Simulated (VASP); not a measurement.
# Pt (Fmmm) in VASP: a series of runs

The runs below take Pt through single point, with PBEsol.

Everything below comes from runs of VASP 6.6.1. Logs are shortened: lines on timing, memory, paths and dates and some standing lists are left out, and cuts for length are marked.

## Step 1: The cell of the first run

Symmetry: Fmmm, No. 69, orthorhombic system. Conventional cell: a = 3.168 Å, b = 4.397 Å, c = 4.565 Å, α = 90.00°, β = 90.00°, γ = 90.00°. Within 3.6 Å of Pt (site symmetry mmm) lie 14 Pt at 2.71 to 3.17 Å.

## Step 2: Single point, PBEsol (strain +0.0375 x Voigt [0, 0, 0, 0, 0, 1])

INCAR

```
SYSTEM = Pt
ALGO     = Fast           ! electronic algorithm
EDIFF    = 1E-7           ! SCF threshold, eV
ENCUT    = 520            ! plane-wave cutoff, eV
GGA      = PS             ! functional
ISIF     = 2              ! what is computed and relaxed
ISMEAR   = 0              ! smearing method
LASPH    = .True.         ! aspherical terms in the spheres
LCHARG   = .True.         ! write CHGCAR
LELF     = .True.         ! ELF
LREAL    = .False.        ! projectors in reciprocal space
LVHAR    = .True.       
LWAVE    = .False.        ! write WAVECAR
NBANDS   = 11             ! bands
NELM     = 100            ! most SCF steps
PREC     = Accurate       ! precision mode
SIGMA    = 0.15           ! smearing width, eV
```

KPOINTS

```
k-points
0
Gamma
  22 22 22
  0 0 0
```

POSCAR

```
Pt
1.0
   -1.5545158750      1.5545158750      1.5842200000
    1.5545158750     -1.5545158750      1.5842200000
    1.6139241250      1.6139241250     -1.5842200000
Pt
1
Direct
    0.0000000000      0.0000000000      0.0000000000
```

Potentials or basis: VASP PAW PBE potentials, release 64 (Pt).

The run is started by

```console
$ cat potpaw_PBE.64/Pt/POTCAR > POTCAR
$ mpirun -np 1 vasp_std > vasp.out
```

OUTCAR:

```text
SYSTEM = Pt
   EDIFF = 1E-7
   ENCUT = 520
   GGA = PS
   ISIF = 2
   ISMEAR = 0
   LASPH = .True.
   LREAL = .False.
   NELM = 100
   PREC = Accurate

 ion  position               nearest neighbor table
   1  0.000  0.000  0.000-

  LATTYP: Found a face centered orthorhombic cell.
 ALAT       =     3.1684400000
 B/A-ratio  =     1.3876970581
 C/A-ratio  =     1.4407300667

  Lattice vectors:

 A1 = (   3.1684400000,   0.0594082500,   0.0000000000)
 A2 = (   1.6139241250,   1.6139241250,   1.5842200000)
 A3 = (   1.5545158750,  -1.5545158750,   1.5842200000)

Analysis of symmetry for initial positions (statically):
=====================================================================
 Subroutine PRICEL returns:
 Original cell was already a primitive cell.

 Routine SETGRP: Setting up the symmetry group for a
 face centered orthorhombic supercell.

 Subroutine GETGRP returns: Found  8 space group operations
 (whereof  8 operations were pure point group operations)
 out of a pool of  8 trial point group operations.

The static configuration has the point symmetry D_2h.

Analysis of symmetry for dynamics (positions and initial velocities):
=====================================================================
 Subroutine PRICEL returns:
 Original cell was already a primitive cell.

 Routine SETGRP: Setting up the symmetry group for a
 face centered orthorhombic supercell.

 Subroutine GETGRP returns: Found  8 space group operations
 (whereof  8 operations were pure point group operations)
 out of a pool of  8 trial point group operations.

The dynamic configuration has the point symmetry D_2h.

 Subroutine INISYM returns: Found  8 space group operations
 (whereof  8 operations are pure point group operations),
 and found     1 'primitive' translations

----------------------------------------------------------------------------------------

                                     Primitive cell

  volume of cell :      15.8984

  direct lattice vectors                    reciprocal lattice vectors
    -1.554515875  1.554515875  1.584220000    -0.005919820  0.315723727  0.315612731
     1.554515875 -1.554515875  1.584220000     0.315723727 -0.005919820  0.315612731
     1.613924125  1.613924125 -1.584220000     0.309803907  0.309803907  0.000000000

  length of vectors
     2.709758701  2.709758701  2.778354760     0.446461546  0.446461546  0.438128887

  position of ions in fractional coordinates (direct lattice)
     0.000000000  0.000000000  0.000000000

  ion indices of the primitive-cell ions
   primitive index   ion index
                 1           1

----------------------------------------------------------------------------------------

 KPOINTS: k-points

Automatic generation of k-mesh.
 Grid dimensions read from file:
 generate k-points for:   22   22   22

 Generating k-lattice:

  Cartesian coordinates                     Fractional coordinates (reciprocal lattice)
    -0.000269083  0.014351079  0.014346033     0.045454545 -0.000000000  0.000000000
     0.014351079 -0.000269083  0.014346033    -0.000000000  0.045454545  0.000000000
     0.014081996  0.014081996  0.000000000     0.000000000  0.000000000  0.045454545

  Length of vectors
     0.020293707  0.020293707  0.019914949

  Shift w.r.t. Gamma in fractional coordinates (k-lattice)
     0.000000000  0.000000000  0.000000000

 Subroutine IBZKPT returns following result:
 ===========================================

 Found   1530 irreducible k-points:

 Following reciprocal coordinates:
            Coordinates               Weight
  0.000000  0.000000  0.000000      1.000000
  0.045455  0.000000 -0.000000      8.000000
  0.090909  0.000000 -0.000000      8.000000
  0.136364  0.000000  0.000000      8.000000
  0.181818  0.000000  0.000000      8.000000
  0.227273  0.000000  0.000000      8.000000
[... 16 lines left out ...]
  0.500000  0.045455  0.000000      8.000000
 -0.454545  0.045455  0.000000      8.000000
 [... further k-points ...]
   k-points           NKPTS =   1530   k-points in BZ     NKDIM =   1530   number of bands    NBANDS=     11
   number of dos      NEDOS =    301   number of ions     NIONS =      1
   total plane-waves  NPLWV =   9600
   dimension x,y,z NGX =    20 NGY =   20 NGZ =   24
   dimension x,y,z NGXF=    40 NGYF=   40 NGZF=   48
   ions per type =               1
   NGX,Y,Z   is equivalent  to a cutoff of  12.27, 12.27, 14.36 a.u.
   NGXF,Y,Z  is equivalent  to a cutoff of  24.54, 24.54, 28.72 a.u.
 SYSTEM =  Pt
   PREC   = accura    normal or accurate (medium, high low for compatibility)
   ISTART =      0    job   : 0-new  1-cont  2-samecut
   ICHARG =      2    charge: 1-file 2-atom 10-const
   ISPIN  =      1    spin polarized calculation?
   LNONCOLLINEAR =      F non collinear calculations
   LSORBIT =      F    spin-orbit coupling
   LASPH  =      T    aspherical Exc in radial PAW
   ENCUT  =  520.0 eV  38.22 Ry    6.18 a.u.   5.04  5.04  5.17*2*pi/ulx,y,z
   NELM   =    100;   NELMIN=  2; NELMDL= -5     # of ELM steps
   EDIFF  = 0.1E-06   stopping-criterion for ELM
   LREAL  =      F    real-space projection
   EDIFFG = 0.1E-05   stopping-criterion for IOM
   NSW    =      0    number of steps for IOM
   IBRION =     -1    ionic relax: 0-MD 1-quasi-New 2-CG
   NFREE  =      0    steps in history (QN), initial steepest desc. (CG)
   ISIF   =      2    stress and relaxation
   ISYM   =      2    0-nonsym 1-usesym 2-fastsym
   POTIM  = 0.5000    time-step for ionic-motion
   TEBEG  =    0.0;   TEEND  =   0.0 temperature during run
   PSTRESS=    0.0 pullay stress
   NELECT =      10.0000    total number of electrons
   NUPDOWN=      -1.0000    fix difference up-down
   EMIN   =  10.00;   EMAX   =-10.00  energy-range for DOS
   EFERMI =   0.00;   METHOD = LEGACY
   ISMEAR =     0;   SIGMA  =   0.15  broadening in eV -4-tet -1-fermi 0-gaus
   EFERMI_NEDOS =   21; number of points for ismear=-14 and -15
   IALGO  =     68    algorithm
   IMIX   =      4    mixing-type and parameters
     AMIX     =   0.40;   BMIX     =  1.00
     AMIX_MAG =   1.60;   BMIX_MAG =  1.00
  volume/ion in A,a.u.               =      15.90       107.29
  Fermi-wavevector in a.u.,A,eV,Ry     =   1.402675  2.650671 26.769406  1.967496
  Thomas-Fermi vector in A             =   2.525413
   LORBIT       =      0    0 simple, 1 ext, 2 COOP (PROOUT), +10 PAW based schemes
   GGA     = PS    functional components
   LHFCALC =     F    Hartree Fock is set to
   AEXX    =    0.0000 exact exchange contribution
   IVDW    =     0    specifies the selected vdW correction
   LEPSILON=     F    determine dielectric tensor
   LRPA    =     F    only Hartree local field effects (RPA)
 non-spin polarized calculation
 RMM-DIIS sequential band-by-band and
 Gauss-broadening in eV      SIGMA  =   0.15
  energy-cutoff  :      520.00
  volume of cell :       15.90
 maximum number of plane-waves:       440
   NGX = 11   NGY = 11   NGZ = 11

 number of electron      10.0000000 magnetization

 number of electron       9.9999999 magnetization

 Free energy of the ion-electron system (eV)
  ---------------------------------------------------
  ext. energy  EPLUGINS =         0.00000000
  ---------------------------------------------------
  free energy    TOTEN  =        -6.81983008 eV

  energy without entropy =       -6.80635458  energy(sigma->0) =       -6.81309233

 E-fermi :   9.8907     XC(G=0): -13.3092

 val. band max:        9.8880279519   @ k =  -0.0455   0.1818   0.2273
 cond. band min:       9.8916730034   @ k =  -0.1364   0.2273   0.3636
 fundamental gap:      0.0036450515
 Fermi energy:         9.8906640939

 k-point     1 :       0.0000    0.0000    0.0000
  band No.  band energies     occupation
      1       0.4084      2.00000
      2       6.1847      2.00000
      3       6.4329      2.00000
      4       6.7223      2.00000
      5       8.9503      2.00000
      6       8.9737      2.00000
      7      26.6530      0.00000
      8      27.0030      0.00000
      9      27.3117      0.00000
     10      36.7244      0.00000
     11      36.8970      0.00000

 k-point     2 :       0.0455    0.0000   -0.0000
  band No.  band energies     occupation
      1       0.4925      2.00000
      2       6.1932      2.00000
      3       6.4501      2.00000
      4       6.7310      2.00000
      5       8.9105      2.00000
      6       8.9708      2.00000
      7      26.7437      0.00000
      8      27.0601      0.00000
      9      27.3983      0.00000
     10      35.3322      0.00000
     11      35.7942      0.00000

 k-point     3 :       0.0909    0.0000   -0.0000
  band No.  band energies     occupation
      1       0.7403      2.00000
      2       6.1780      2.00000
      3       6.4807      2.00000
      4       6.8172      2.00000
      5       8.7977      2.00000
      6       8.9743      2.00000
      7      26.9464      0.00000
      8      27.1891      0.00000
      9      27.6544      0.00000
     10      33.9118      0.00000
     11      34.3027      0.00000

 k-point     4 :       0.1364    0.0000    0.0000
  band No.  band energies     occupation
      1       1.1369      2.00000
      2       6.0962      2.00000
      3       6.4683      2.00000
      4       7.0774      2.00000
      5       8.6606      2.00000
      6       8.9850      2.00000
      7      27.0420      0.00000
      8      27.1717      0.00000
      9      28.1235      0.00000
     10      32.8583      0.00000
     11      32.9405      0.00000
[... 239 lines left out ...]
 k-point    22 :       0.4545    0.0455    0.0000
  band No.  band energies     occupation
      1       3.4337      2.00000
      2       5.0615      2.00000
      3       8.7296      2.00000
      4       9.0157      2.00000
      5       9.9307      0.70555
      6      11.2822      0.00000
      7      16.2640      0.00000
      8      23.1671      0.00000
      9      25.5593      0.00000
     10      33.8771      0.00000
     11      34.2034      0.00000

 k-point    23 :       0.5000    0.0455    0.0000
  band No.  band energies     occupation
      1       3.4349      2.00000
      2       5.0608      2.00000
      3       8.7177      2.00000
      4       9.0203      2.00000
      5       9.9013      0.91987
      6      11.3489      0.00000
      7      16.2420      0.00000
      8      23.1662      0.00000
      9      25.5630      0.00000
     10      33.8290      0.00000
     11      34.2309      0.00000

 k-point    24 :      -0.4545    0.0455    0.0000
  band No.  band energies     occupation
      1       3.4464      2.00000
      2       5.1094      2.00000
      3       8.4848      2.00000
      4       8.9756      2.00000
      5       9.5088      1.99968
      6      10.9946      0.00000
      7      17.2227      0.00000
      8      23.3862      0.00000
      9      26.0166      0.00000
     10      33.6121      0.00000
     11      34.2429      0.00000

 [... further k-points ...]

------------------------ aborting loop because EDIFF is reached ----------------------------------------

  FORCE on cell =-STRESS in cart. coord.  units (eV):
  Direction    XX          YY          ZZ          XY          YZ          ZX
  --------------------------------------------------------------------------------------
  -------------------------------------------------------------------------------------
  Total       -1.0777754     -1.0777754     -1.0550221     -0.5310816      0.0000000      0.0000000
  in kB     -108.6138189   -108.6138189   -106.3208310    -53.5202431      0.0000000      0.0000000
  external PRESSURE =    -107.8494896 kB  Pullay stress =       0.0000000 kB

 VOLUME and BASIS-vectors are now :
 -----------------------------------------------------------------------------
  energy-cutoff  :      520.00
  volume of cell :       15.90
      direct lattice vectors                 reciprocal lattice vectors
    -1.554515875  1.554515875  1.584220000    -0.005919820  0.315723727  0.315612731
     1.554515875 -1.554515875  1.584220000     0.315723727 -0.005919820  0.315612731
     1.613924125  1.613924125 -1.584220000     0.309803907  0.309803907  0.000000000

 POSITION                                       TOTAL-FORCE (eV/Angst)
 -----------------------------------------------------------------------------------
      0.00000      0.00000      0.00000         0.000000     -0.000000      0.000000
 -----------------------------------------------------------------------------------
    total drift:                                0.000000     -0.000000     -0.000000

  FREE ENERGIE OF THE ION-ELECTRON SYSTEM (eV)
  ---------------------------------------------------
  free  energy   TOTEN  =        -6.8198300778 eV

  energy  without entropy=       -6.8063545798  energy(sigma->0) =       -6.81309233
```

It took 1.9 min on 1 thread of AMD EPYC 9R45 (Zen 5), shared host; peak memory 0.33 GiB.

What came out:

```
Free energy            : -6.8198 eV
Pressure               : -10.8 GPa
Band gap on the k mesh : zero (bands 5 and 6 overlap by 2.28 eV)
```

Caveat: the cell differs from its parent crystal (strain +0.0375 x Voigt [0, 0, 0, 0, 0, 1]); the cell stands under tension; the PAW data sets were made with another functional, which shifts forces and pressure a little; spin-orbit coupling is left out, which moves the levels of the heavy elements.

## Step 3: Single point, PBEsol (strain +0.0250 x Voigt [0, 0, 0, 0, 0, 1])

INCAR

```
SYSTEM = Pt
PREC = Accurate
ENCUT = 520
EDIFF = 1E-6
ISMEAR = 0
SIGMA = 0.15
LREAL = .False.
LASPH = .True.
NELM = 80
ALGO = Fast
ISIF = 2
LWAVE = .False.
LCHARG = .False.
GGA = PS
NBANDS = 11
```

KPOINTS

```
regular mesh
0
Gamma
  22 22 22
  0 0 0
```

POSCAR

```
Pt
1.0
   -1.5644172500      1.5644172500      1.5842200000
    1.5644172500     -1.5644172500      1.5842200000
    1.6040227500      1.6040227500     -1.5842200000
Pt
1
Direct
    0.0000000000      0.0000000000      0.0000000000
```

Potentials or basis: VASP PAW PBE potentials, release 64 (Pt).

The run is started by

```console
$ cat potpaw_PBE.64/Pt/POTCAR > POTCAR
$ mpirun -np 1 vasp_std > vasp.out
```

Wall time 1.7 min (1 thread of AMD EPYC 9R45 (Zen 5), shared host); peak memory 0.33 GiB.

It converged, with:

* Free energy: -6.8252 eV
* Pressure: -11.1 GPa
* Band gap on the k mesh: zero (bands 5 and 6 overlap by 2.22 eV)

Stress tensor (GPa, compression positive):
```
-11.12  -3.58   0.00
 -3.58 -11.12   0.00
  0.00   0.00 -11.01
```

Levels at points of the mesh, in eV from the Fermi level:
```csv
k point,band 3,band 4,band 5,band 6,band 7,band 8
"(0.00, 0.00, 0.00)",-3.44,-3.26,-0.94,-0.93,16.88,17.11
"(0.50, 0.00, 0.00)",-1.13,-0.63,0.24,1.05,6.24,13.21
"(0.50, 0.50, 0.00)",-1.22,-0.75,0.42,1.16,6.54,13.10
"(0.00, 0.00, 0.50)",-1.04,-0.51,0.07,0.96,5.92,13.41
"(0.50, 0.50, 0.50)",0.38,0.54,0.71,7.61,7.61,7.63
```

Caveat: the cell differs from its parent crystal (strain +0.0250 x Voigt [0, 0, 0, 0, 0, 1]); the cell stands under tension; the PAW data sets were made with another functional, which shifts forces and pressure a little; spin-orbit coupling is left out, which moves the levels of the heavy elements.
